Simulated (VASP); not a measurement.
A run of VASP 6.6.1 is set up as follows.

INCAR

```
SYSTEM = MgS
PREC = Accurate
ENCUT = 600
EDIFF = 1E-6
ISMEAR = 0
SIGMA = 0.02
LREAL = .False.
LASPH = .True.
NELM = 120
ALGO = Normal
ISIF = 2
LWAVE = .False.
LCHARG = .False.
GGA = PE
NBANDS = 16
GGA_COMPAT = .False.
```

The input KPOINTS:

```
Automatic mesh
0
Gamma
  6 6 6
  0 0 0
```

File POSCAR:

```
MgS
1.0
    3.6978438766      0.0000000000      0.0000000000
    0.0000000000      3.6978438766      0.0000000000
    0.0000000000      0.0000000000      5.2295410049
Mg S
2 2
Direct
    0.0000000000      0.0000000000      0.0000000000
    0.5000000000      0.5000000000      0.5000000000
    0.5000000000      0.5000000000      0.0000000000
    0.0000000000      0.0000000000      0.5000000000
```

Potentials or basis: VASP PAW PBE potentials, release 64 (Mg, S).

Run with:

```bash
$ cat potpaw_PBE.64/Mg/POTCAR potpaw_PBE.64/S/POTCAR > POTCAR
$ mpirun -np 1 vasp_std > vasp.out
```

Q: What does it give for the band gap on the k mesh?

A: 2.74 eV.

Q: What does it give for the pressure?

A: -0.3 GPa.

A k mesh can miss the band edges.

The PBE single point behind this (4 atoms in its input) needed 88 s of wall time on one MPI rank of Intel Xeon (Emerald Rapids). The host was shared with other jobs, which can slow a run.
